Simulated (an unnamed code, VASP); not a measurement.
# Si: VASP beside the unnamed code

```
Si
1.0
     5.39022   -0.00161    0.00012
    -0.00073    4.94713    0.00118
    -0.00129   -0.00096    4.58643
Si
8
Cartesian
  0.8816 -0.0003 0.0005
  -0.8803 -0.0007 2.2914
  0.4627 2.4740 0.0013
  -0.4676 2.4731 2.2947
  3.5771 4.9455 -0.0010
  1.8126 4.9471 2.2951
  3.1588 2.4718 0.0018
  2.2301 2.4729 2.2940
```

Change from the starting cell: cell x8, atoms moved at random (sigma 0.05 Å) and cell strained at random (1.5 %), then relaxed without symmetry.

Alike in both runs: functional PBE; k mesh 4 × 4 × 4; occupations gaussian, width 0.2 eV; no spin polarisation.

The unnamed code relaxed the structure, and its values are those at the end. VASP's run is a single point on that final structure, the one shown.

|  | VASP | unnamed code |
| --- | --- | --- |
| version | VASP 6.6.1 | unnamed code |
| potentials or method | VASP PAW PBE potentials, release 64 (Si) | scalar-relativistic, plane waves, PAW |
| plane-wave cutoff (eV) | 520 | 420 |
| valence electrons in the cell | 32 | 32 |

```csv
,VASP,unnamed code,unnamed code less VASP
gap on the k mesh at the Fermi level (eV),none,none,-
pressure (GPa),0.0,0.1,+0.06
rms of the force components (eV/Å),0.004,0.004,-0.0004
```

A gap of «none» marks a metal or a gap that the smearing closes.

Cost of the runs:

|  | VASP | unnamed code |
| --- | --- | --- |
| wall time | not given | 7.4 min |
| run on | 1 core | 1 thread |
| processor | Intel Xeon Platinum 8259CL (Skylake/Cascade Lake) | Intel Xeon at 2.5 GHz (Skylake/Cascade Lake) |
| launch command | `mpirun -np 1 vasp_std > vasp.out` | `dft run input.yaml --threads 1 --pin off --max-ram 2560MiB --backend cpu --events-out ev --progress --plain --runs-dir out` |

Each run was timed once on a shared host, so it is rough. The unnamed code's time covers its whole relaxation, of 25 steps. The unnamed code was a development build. These times show the scale of the cost.
